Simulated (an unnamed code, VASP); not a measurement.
**Ti4Ge: VASP beside the unnamed code**

```
Ti Ge
1.0
     3.04024    0.00000    0.00000
    -1.52012    2.63293    0.00000
     0.00000    0.00000   11.36785
Ti Ge
4 1
Direct
  0.33333 0.66667 0.18966
  0.66667 0.33333 0.39655
  0.33333 0.66667 0.60345
  0.66667 0.33333 0.81034
  0.00000 0.00000 0.00000
```

Alike in both runs: task single point; functional PBE; k mesh 6 × 6 × 2; occupations gaussian, width 0.1 eV; no spin polarisation.

|  | VASP | unnamed code |
| --- | --- | --- |
| version | VASP 6.6.1 | unnamed code |
| potentials or method | VASP PAW PBE potentials, release 64 (Ti_sv, Ge_d) | scalar-relativistic, plane waves, PAW |
| plane-wave cutoff (eV) | 620 | 420 |
| valence electrons in the cell | 62 | 62 |

|  | VASP | unnamed code | unnamed code less VASP |
| --- | --- | --- | --- |
| gap on the k mesh at the Fermi level (eV) | none | none | - |
| pressure (GPa) | -5.9 | -5.8 | +0.10 |
| traceless stress, the component that is largest in VASP (GPa) | 0.58 | 0.57 | -0.008 |
| rms of the force components (eV/Å) | 0.194 | 0.191 | -0.0028 |

Atom by atom the forces differ by 0.007 eV/Å (rms over components). A gap of «none» marks a metal or a gap that the smearing closes.

The k mesh is coarse, so the values compare programs but aren't converged.

Time and hardware:

- unnamed code: 3.5 s of wall time on 1 thread of an Intel Xeon at 2.7 GHz, started by `dft run input.yaml --threads 1 --pin off --max-ram 2560MiB --backend cpu --events-out ev --progress --plain --runs-dir out`.

Each time is that of a single run on a host shared with other jobs, which can slow it. A time includes anything else that the run computed. The unnamed code was a development build. These times show the scale of the cost.
